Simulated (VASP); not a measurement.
Input of a VASP 6.6.1 run:

Contents of POSCAR:

```
TaO
1.0
    3.0661100000      0.0000000000      0.0000000000
   -1.5330600000      2.6553300000      0.0000000000
    0.0000000000      0.0000000000      3.8550200000
Ta O
1 1
Direct
    0.0000000000      0.0000000000      0.5000000000
    0.0000000000      0.0000000000      0.0000000000
```

File INCAR.step1:

```
ALGO = Normal ; EDIFF = 1E-5
ENCUT = 520 ; GGA = PE
ISIF = 2 ; ISMEAR = -1
LASPH = T ; LCHARG = F
LREAL = F ; LWAVE = T
NBANDS = 16 ; NELM = 60
PREC = Accurate ; SIGMA = 0.05
```

INCAR.step2

```
AEXX = 0.25 ; ALGO = Normal
EDIFF = 1E-7 ; ENCUT = 520
GGA = PS ; ISIF = 2
ISMEAR = -1 ; ISTART = 1
LASPH = T ; LCHARG = F
LHFCALC = T ; LREAL = F
LWAVE = F ; NBANDS = 16
NELM = 60 ; PREC = Accurate
PRECFOCK = Normal ; SIGMA = 0.05
```

File KPOINTS:

```
k-points
0
Gamma
  5 5 4
```

Potentials or basis: VASP PAW PBE potentials, release 64 (Ta_pv, O).

Command:

```sh
$ cat potpaw_PBE.64/Ta_pv/POTCAR potpaw_PBE.64/O/POTCAR > POTCAR
$ cp INCAR.step1 INCAR
$ mpirun -np 1 vasp_std > vasp.out
$ cp INCAR.step2 INCAR
$ mpirun -np 1 vasp_std > vasp.out
```

Predict the band gap on the k mesh.

zero (an odd number of electrons rules out a gap without spin polarisation).

Predict the pressure.

-9.4 GPa.

Stress tensor (GPa, compression positive):
```
 -5.47   0.00   0.00
  0.00  -5.47   0.00
  0.00   0.00 -17.32
```

Caveat: the k points lie up to 0.47 Å⁻¹ apart, too coarse for converged energies and pressures of a metal; the PAW data sets were made with another functional, which shifts forces and pressure a little; spin-orbit coupling is left out, which moves the levels of the heavy elements; an odd number of electrons without spin polarisation forces a metal; a magnetic or distorted state may lie lower.

The VASP run behind this (2 atoms in its input) took 7.8 min (wall time) on one MPI rank of Intel Xeon 6975P-C (Granite Rapids). The host was shared with other jobs.
